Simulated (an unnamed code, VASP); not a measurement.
One calculation of Ti, two programs

Contents of INCAR:

```
SYSTEM = Ti
ALGO = Normal
EDIFF = 1E-6
EDIFFG = -0.03
ENCUT = 600
GGA = PE
IBRION = 2
ISIF = 3
ISMEAR = 0
LASPH = .True.
LCHARG = .False.
LREAL = .False.
LWAVE = .False.
NELM = 80
NSW = 80
PREC = Accurate
SIGMA = 0.05
```

The input KPOINTS:

```
k-points
0
Gamma
  8 8 4
  0 0 0
```

Contents of POSCAR:

```
Ti
1.0
    2.9500000000      0.0000000000      0.0000000000
   -1.4750000000      2.5547749412      0.0000000000
    0.0000000000      0.0000000000      4.6846000000
Ti
2
Direct
    0.3333333333      0.6666666667      0.7500000000
    0.6666666667      0.3333333333      0.2500000000
```

Input for the unnamed code:

```yaml
crystal:
  lattice:
    - [2.95, 0.0, 0.0]
    - [-1.475, 2.5547749412, 0.0]
    - [0.0, 0.0, 4.6846]
  atoms:
    - { symbol: Ti, position: [0.3333333333, 0.6666666667, 0.75] }
    - { symbol: Ti, position: [0.6666666667, 0.3333333333, 0.25] }
basis:
  ecutwfc: 420
  ecutrho_ratio: 4
kpoints:
  mp_grid: { grid: [8, 8, 4] }
hamiltonian:
  xc: pbe
scf:
  occupations: { method: gaussian, width: 0.05 }
output:
  forces: true
  stress: true
  eigenvalues: true
relax:
  f_tol: 0.03
  max_steps: 60
  cell: { stress_tol: 0.3 }
```

Alike in both runs: task relaxation of cell and atoms; functional PBE; k mesh 8 × 8 × 4; occupations gaussian, width 0.05 eV; no spin polarisation.

|  | VASP | unnamed code |
| --- | --- | --- |
| version | VASP 6.6.1 | unnamed code |
| potentials or method | VASP PAW PBE potentials, release 64 (Ti_sv) | scalar-relativistic, plane waves, PAW |
| plane-wave cutoff (eV) | 600 | 420 |
| valence electrons in the cell | 24 | 24 |

|  | VASP | unnamed code | unnamed code less VASP |
| --- | --- | --- | --- |
| relaxed volume (Å³/atom) | 17.29 | 17.34 | +0.046 |
| relaxed length of the cell vector where the two differ most in proportion (Å) | 2.937 | 2.941 | +0.0045 |
